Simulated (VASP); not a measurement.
Wanted: the native input for a VASP 6.6.1 run.

```
Task                   : single point
Functional             : PBE
Potentials or basis    : VASP PAW PBE potentials, release 64 (Ba_sv, Ag, F)
Cutoff                 : 600 eV
k mesh                 : 4 × 4 × 4
Occupations            : gaussian, width 0.15 eV
Spin                   : no spin polarisation
Dipole correction      : no
Further INCAR settings : ALGO = Normal; EDIFF = 1e-06; NBANDS = 29
```

The structure of BaAgF3 lies in POSCAR:

```
BaAgF3
1.0
   -1.9842178843      1.9842178843      6.4016532664
    1.9842178843     -1.9842178843      6.4016532664
    1.9842178843      1.9842178843     -6.4016532664
Ba Ag F
1 1 3
Direct
    0.8758457981      0.8758457981      0.0000000000
    0.6319452492      0.6319452492      0.0000000000
    0.4551662022      0.4551662022      0.0000000000
    0.2506663602      0.7506663602      0.5000000000
    0.7506663602      0.2506663602      0.5000000000
```

The cell was generated, and may not be a known phase.

The input as run:

INCAR

```
SYSTEM = BaAgF3
ALGO = Normal ; EDIFF = 1E-6
ENCUT = 600 ; GGA = PE
GGA_COMPAT = .False. ; ISIF = 2
ISMEAR = 0 ; LASPH = .True.
LCHARG = .True. ; LELF = .True.
LREAL = .False. ; LVHAR = .True.
LWAVE = .False. ; NBANDS = 29
NELM = 120 ; PREC = Accurate
SIGMA = 0.15
```

KPOINTS

```
k-points
0
Gamma
  4 4 4
  0 0 0
```

Potentials or basis: VASP PAW PBE potentials, release 64 (Ba_sv, Ag, F).

The run is started by

```console
$ cat potpaw_PBE.64/Ba_sv/POTCAR potpaw_PBE.64/Ag/POTCAR potpaw_PBE.64/F/POTCAR > POTCAR
$ mpirun -np 1 vasp_std > vasp.out
```

It gave:

```json
{"Pressure": "0.4 GPa", "Largest force": "0.224 eV/Å", "Band gap on the k mesh": "2.40 eV"}
```

Caveat: spin-orbit coupling is left out, which moves the levels of the heavy elements.

Wall time 120 s on 1 thread of Intel Xeon 8481C (shared host), peak memory 0.43 GiB.
